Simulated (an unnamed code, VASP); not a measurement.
# GaP2: VASP beside the unnamed code

Contents of INCAR:

```
SYSTEM = GaP2
  PREC = Accurate
  ENCUT = 600
  EDIFF = 1E-7
  ISMEAR = 0
  SIGMA = 0.2
  LREAL = .False.
  LASPH = .True.
  NELM = 60
  ALGO = Normal
  ISIF = 3
  LWAVE = .False.
  LCHARG = .False.
  GGA = PE
  IBRION = 2
  NSW = 36
  EDIFFG = -0.08
```

KPOINTS

```
Automatic mesh
0
Gamma
  3 3 5
  0 0 0
```

The input POSCAR:

```
GaP2
1.0
    5.0500000000      0.0000000000      0.0000000000
    0.0000000000      6.1000000000      0.0000000000
    0.0000000000      0.0000000000      3.6200000000
Ga P
2 4
Direct
    0.5000000000      0.5000000000      0.5000000000
    0.0000000000      0.0000000000      0.0000000000
    0.3300000000      0.8800000000      0.5000000000
    0.6700000000      0.1200000000      0.5000000000
    0.8300000000      0.6200000000      0.0000000000
    0.1700000000      0.3800000000      0.0000000000
```

Input for the unnamed code:

```yaml
crystal:
  lattice:
    - [5.05, 0.0, 0.0]
    - [0.0, 6.1, 0.0]
    - [0.0, 0.0, 3.62]
  atoms:
    - { symbol: Ga, position: [0.5, 0.5, 0.5] }
    - { symbol: Ga, position: [0.0, 0.0, 0.0] }
    - { symbol: P, position: [0.33, 0.88, 0.5] }
    - { symbol: P, position: [0.67, 0.12, 0.5] }
    - { symbol: P, position: [0.83, 0.62, 0.0] }
    - { symbol: P, position: [0.17, 0.38, 0.0] }
basis:
  ecutwfc: 420
kpoints:
  mp_grid: { grid: [3, 3, 5] }
hamiltonian:
  xc: pbe
scf:
  occupations: { method: gaussian, width: 0.2 }
  lower_state_search: "off"
output:
  forces: true
  stress: true
  eigenvalues: true
relax:
  adjacent_minimum: "off"
  f_tol: 0.08
  max_steps: 16
  cell: { stress_tol: 0.8 }
```

Alike in both runs: task relaxation of cell and atoms; functional PBE; k mesh 3 × 3 × 5; occupations gaussian, width 0.2 eV; no spin polarisation.

|  | VASP | unnamed code |
| --- | --- | --- |
| version | VASP 6.6.1 | unnamed code |
| potentials or method | VASP PAW PBE potentials, release 64 (Ga_d, P) | scalar-relativistic, plane waves, PAW |
| plane-wave cutoff (eV) | 600 | 420 |
| valence electrons in the cell | 46 | 46 |

|  | VASP | unnamed code | unnamed code less VASP |
| --- | --- | --- | --- |
| gap on the k mesh at the Fermi level, each at its own relaxed structure (eV) | none | none | - |
| relaxed volume (Å³/atom) | 18.48 | 18.41 | -0.069 |
| relaxed length of the cell vector where the two differ most in proportion (Å) | 4.984 | 5.008 | +0.0236 |

A gap of «none» marks a metal or a gap that the smearing closes.

The k mesh is coarse, so the values compare programs but aren't converged.

Time and hardware:

|  | VASP | unnamed code |
| --- | --- | --- |
| wall time | not given | 7.7 s |
| run on | 1 core | 1 thread |
| processor | Intel Xeon 6975P-C (Granite Rapids) | Intel Xeon 6975P-C (Granite Rapids) |
| launch command | `mpirun -np 1 vasp_std > vasp.out` | `dft run input.yaml --threads 1 --pin off --max-ram 2560MiB --backend cpu --events-out ev --progress --plain --runs-dir out` |

Each run was timed once on a shared host, so it is rough. The unnamed code's time covers its whole relaxation, of 5 steps. The unnamed code was a development build.
